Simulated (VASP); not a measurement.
# Si64C (a cell with a defect) in VASP: a series of runs, part 2 of 2

VASP 6.6.1. Earlier steps stand in the parts before.

### 3 Single point, PBEsol, collinear spin

The input, INCAR:

```
ALGO = Normal
EDIFF = 1E-6
ENCUT = 520
GGA = PS
GGA_COMPAT = False
ISIF = 2
ISMEAR = -1
ISPIN = 2
ISYM = -1
LASPH = True
LCHARG = True
LELF = True
LORBIT = 11
LREAL = Auto
LVHAR = True
LWAVE = False
MAGMOM = 0 0 0 0 0 0 0 0.182 0 0 0 0 0 0 0 0 0 0.182 0 0 0 0 0 0 0.182 0.182 0 0 0 0 0 0 0 0 0.182 0 0 0 0 0 0.182 0 0.182 0 0 0 0 0 0 0 0 0 0.182 0 0 0 0.182 0 0 0 0.182 0 0 0 0.182
NBANDS = 172
NELECT = 258.0
NELM = 200
PREC = Accurate
SIGMA = 0.05
```

The input, KPOINTS:

```
explicit points
1
Reciprocal
  0.25000000   0.25000000   0.25000000 1
```

The input, POSCAR:

```
Si64C
1.0
   10.8655790000      0.0000000000      0.0000000000
    0.0000000000     10.8655790000      0.0000000000
    0.0000000000      0.0000000000     10.8655790000
Si C
64 1
Direct
    0.0019020000      0.9981890000      0.9980370000
    0.0049170000      0.0019560000      0.4994870000
    0.0049190000      0.4996010000      0.0018740000
    0.9808750000      0.5139250000      0.5137010000
    0.5014880000      0.9993800000      0.9993980000
    0.5023750000      0.9994150000      0.5016940000
    0.5023150000      0.5017210000      0.9993970000
    0.5096590000      0.5035230000      0.5034930000
    0.1301960000      0.1214770000      0.1214680000
    0.1318670000      0.1363180000      0.6129350000
    0.1318050000      0.6127580000      0.1365270000
    0.1302200000      0.6248600000      0.6248550000
    0.6314900000      0.1214930000      0.1215280000
    0.6282540000      0.1239480000      0.6255360000
    0.6281880000      0.6256290000      0.1238680000
    0.6308640000      0.6292430000      0.6293420000
    0.2529280000      0.2511930000      0.9997280000
    0.2731190000      0.2611660000      0.4892280000
    0.2506610000      0.7459370000      0.0052480000
    0.2532390000      0.7509810000      0.4999050000
    0.7519370000      0.2473000000      0.9946410000
    0.7507030000      0.2503860000      0.5006970000
    0.7532890000      0.7501330000      0.9996770000
    0.7504090000      0.7562330000      0.5023110000
    0.3858980000      0.3695560000      0.1213850000
    0.3866810000      0.3802770000      0.6298790000
    0.3772990000      0.8747670000      0.1247660000
    0.3769310000      0.8761970000      0.6264850000
    0.8704220000      0.3779320000      0.1186460000
    0.8692120000      0.3738520000      0.6323330000
    0.8809860000      0.8711400000      0.1246040000
    0.8806180000      0.8771980000      0.6252580000
    0.2529090000      0.9997450000      0.2512390000
    0.2507410000      0.0051350000      0.7460640000
    0.2731460000      0.4890000000      0.2614000000
    0.2532690000      0.4998710000      0.7509090000
    0.7519710000      0.9946280000      0.2473330000
    0.7533070000      0.9997420000      0.7500430000
    0.7506540000      0.5007990000      0.2502920000
    0.7505240000      0.5022850000      0.7562770000
    0.3859430000      0.1213510000      0.3696060000
    0.3773790000      0.1247970000      0.8747720000
    0.3866120000      0.6299030000      0.3803080000
    0.3768870000      0.6265020000      0.8761850000
    0.8705000000      0.1188220000      0.3777920000
    0.8809640000      0.1247500000      0.8709980000
    0.8691220000      0.6324700000      0.3737830000
    0.8806620000      0.6254020000      0.8771410000
    0.9836900000      0.2346980000      0.2344370000
    0.0053420000      0.2518150000      0.7470600000
    0.0052510000      0.7471340000      0.2516990000
    0.0033670000      0.7495710000      0.7494440000
    0.5099570000      0.2478660000      0.2478670000
    0.5040700000      0.2479630000      0.7518150000
    0.5039890000      0.7518260000      0.2479600000
    0.5014500000      0.7518810000      0.7518690000
    0.0576720000      0.3749260000      0.3745260000
    0.1282780000      0.3752920000      0.8748840000
    0.1282280000      0.8748750000      0.3752610000
    0.1290360000      0.8741550000      0.8742230000
    0.6283070000      0.3757400000      0.3756770000
    0.6257660000      0.3759610000      0.8758580000
    0.6257590000      0.8758360000      0.3759670000
    0.6285300000      0.8754290000      0.8753580000
    0.2217060000      0.3758990000      0.3761810000
```

Potentials or basis: VASP PAW PBE potentials, release 64 (Si, C).

Run with:

```console
$ cat potpaw_PBE.64/Si/POTCAR potpaw_PBE.64/C/POTCAR > POTCAR
$ mpirun -np 1 vasp_std > vasp.out
```

Wall time 28 min (1 thread of Intel Xeon 6975P-C (Granite Rapids), shared host); peak memory 1.7 GiB.

Results (log left out):

- Free energy: -385.4638 eV
- Largest force: 0.098 eV/Å
- Net moment: 0.47 μB per cell
- Site moments: Si -0.00, +0.01, +0.00, -0.01, +0.02 (each value once); C +0.16 μB
- Valence electrons inside the program's atomic spheres: Si 1.68, 1.70, 1.69, 1.65, 1.66 (each value once); C 2.45

Forces on the atoms (eV/Å):
```
Si   0.018  0.013  0.016
Si   0.011  0.019  0.018
Si   0.013  0.014  0.019
Si  -0.015  0.005  0.014
Si  -0.002  0.000 -0.001
Si   0.028 -0.020 -0.016
Si   0.028 -0.021 -0.018
Si   0.000  0.025  0.026
Si  -0.002  0.041  0.040
Si   0.015  0.003  0.009
Si   0.017  0.012  0.000
Si   0.008 -0.018 -0.020
Si  -0.013  0.002  0.003
Si  -0.016 -0.001 -0.010
Si  -0.016 -0.010  0.000
Si   0.003 -0.013 -0.015
Si   0.016 -0.028 -0.016
Si   0.055 -0.036  0.004
Si  -0.014  0.012  0.028
Si   0.019  0.011  0.029
Si  -0.018  0.057 -0.001
Si  -0.007 -0.014  0.025
Si   0.003  0.004  0.007
Si   0.005  0.010  0.013
Si  -0.051  0.079  0.025
Si  -0.041 -0.064 -0.013
Si  -0.038 -0.005 -0.005
Si  -0.012 -0.027 -0.026
Si   0.006 -0.076 -0.003
Si   0.010  0.001 -0.018
Si   0.010  0.002 -0.008
Si   0.008 -0.004 -0.008
Si   0.018 -0.017 -0.031
Si  -0.014  0.028  0.013
Si   0.051  0.001 -0.031
Si   0.019  0.030  0.015
Si  -0.017  0.001  0.056
Si   0.003  0.006  0.005
Si  -0.006  0.024 -0.013
Si   0.003  0.011  0.010
Si  -0.054  0.030  0.075
Si  -0.039 -0.008 -0.006
Si  -0.040 -0.013 -0.064
Si  -0.014 -0.025 -0.029
Si   0.009  0.000 -0.079
Si   0.012 -0.009  0.004
Si   0.005 -0.014 -0.003
Si   0.008 -0.008 -0.006
Si  -0.031  0.009  0.018
Si  -0.002  0.010  0.007
Si   0.001  0.007  0.013
Si   0.019  0.021  0.025
Si   0.019 -0.015 -0.013
Si   0.012  0.032  0.008
Si   0.014  0.010  0.030
Si  -0.022  0.017  0.019
Si   0.064 -0.013 -0.010
Si  -0.005 -0.021 -0.005
Si  -0.005 -0.006 -0.022
Si   0.001 -0.016 -0.015
Si  -0.007 -0.020 -0.022
Si   0.003 -0.018  0.003
Si   0.002  0.003 -0.021
Si   0.004 -0.005 -0.006
C   -0.043 -0.008 -0.022
```

Levels at points of the mesh, in eV from the Fermi level:
Spin up:
```
           k point  band 127  band 128  band 129  band 130  band 131  band 132
(0.25, 0.25, 0.25)     -0.50     -0.17     -0.14      0.04      0.69      0.96
```
Spin down:
```tsv
k point	band 126	band 127	band 128	band 129	band 130	band 131	band 132	band 133
(0.25, 0.25, 0.25)	-0.52	-0.49	-0.17	-0.07	0.26	0.69	0.96	1.21
```

Caveat: the cell carries a net charge on a neutralising background, which shifts energy and pressure; the cell is charged against a uniform background, so pressure and absolute levels hang on convention; the PAW data sets were made with another functional, which shifts forces and pressure a little.
